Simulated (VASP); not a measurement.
## Te2Pd: single point with r2SCAN

Slab: Te2Pd, a slab with vacuum.

```xyz
3
Lattice="3.9876 0.0000 0.0000 -1.9938 3.4534 0.0000 0.0000 0.0000 30.6185" Properties=species:S:1:pos:R:3 pbc="T T T"
Pd    0.0000    0.0000    9.0000
Te    0.0000    2.3022   10.3909
Te    1.9938    1.1511    7.6091
```

```json
{"Program": "VASP 6.6.1", "Task": "single point", "Functional": "r2SCAN", "Potentials or basis": "VASP PAW PBE potentials, release 64 (Pd, Te)", "Cutoff": "440 eV", "k mesh": "6 × 6 × 1", "Occupations": "gaussian, width 0.01 eV", "Spin": "no spin polarisation", "Dipole correction": "yes", "Further INCAR settings": "ALGO = Normal; EDIFF = 1e-06; NBANDS = 18"}
```

```json
{
 "Largest force": "0.006 eV/Å",
 "Band gap on the k mesh": "0.58 eV, indirect (least direct gap 0.96 eV)"
}
```

Forces on the atoms (eV/Å):
```
Pd   0.000  0.000  0.000
Te   0.000  0.000  0.006
Te   0.000  0.000 -0.006
```

Levels at points of the mesh, in eV from the valence-band top:
```
           k point  band 8  band 9  band 10  band 11  band 12  band 13  band 14  band 15
(0.00, 0.00, 0.00)   -2.15   -0.75     0.00     0.00     1.80     1.80     4.50     4.56
(0.50, 0.00, 0.00)   -3.37   -2.83    -2.15    -1.79     1.14     1.57     3.96     5.53
```

Run time: 3.7 min on 1 thread of AMD EPYC 9R45 96-Core Processor (Zen 5), with other jobs on the host, peak memory 0.41 GiB.

Caveat: the PAW data sets were made with another functional, which shifts forces and pressure a little; spin-orbit coupling is left out, which moves the levels of the heavy elements.
